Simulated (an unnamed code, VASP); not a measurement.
# One calculation of Ca3H2Pt, two programs

```xyz
6
Lattice="3.1957 0.0000 0.0000 0.0000 3.1957 0.0000 0.0000 0.0000 9.5542" Properties=species:S:1:pos:R:3 pbc="T T T"
Ca    1.5979    1.5979    1.7555
Ca    1.5979    1.5979    4.7771
Ca    1.5979    1.5979    7.7987
H     0.0000    0.0000    3.1937
H     0.0000    0.0000    6.3606
Pt    0.0000    0.0000    0.0000
```

Change from the starting cell: species swapped into the Al3Ni2Pt type (P4/mmm, No. 123).

Alike in both runs: task relaxation of cell and atoms; functional PBE; k mesh 6 × 6 × 2; occupations gaussian, width 0.1 eV; no spin polarisation.

|  | VASP | unnamed code |
| --- | --- | --- |
| version | VASP 6.6.1 | unnamed code |
| potentials or method | VASP PAW PBE potentials, release 64 (Ca_sv, H, Pt), cutoff 600 eV | scalar-relativistic, plane waves, PAW |
| valence electrons in the cell | 42 | 50 |

|  | VASP | unnamed code | unnamed code less VASP |
| --- | --- | --- | --- |
| gap on the k mesh at the Fermi level, each at its own relaxed structure (eV) | none | none | - |
| relaxed volume (Å³/atom) | 20.98 | 20.71 | -0.265 |
| relaxed cell length with the largest relative difference (Å) | 10.823 | 10.681 | -0.1419 |

A gap of «none» marks a metal or a gap that the smearing closes. VASP's potentials hold 42 valence electrons a cell and the unnamed code's 50, so a difference there can come from the potentials and not from the codes.

Neither program's run includes spin-orbit coupling. Noted on VASP's run: the volume moved by over 15 %.

How long it took:

|  | VASP | unnamed code |
| --- | --- | --- |
| wall time | not given | 13 s |
| run on | 1 core | 1 thread |
| processor | Intel Xeon Platinum 8488C (Sapphire Rapids) | Intel Xeon 6975P-C (Granite Rapids) |
| launch command | `mpirun -np 1 vasp_std > vasp.out` | `dft run input.yaml --threads 1 --pin off --max-ram 2560MiB --backend cpu --events-out ev --progress --plain --runs-dir out` |

Each time is that of a single run on a host shared with other jobs, which can slow it. The unnamed code's time covers its whole relaxation, of 7 steps. The unnamed code was a development build. These times show the scale of the cost.
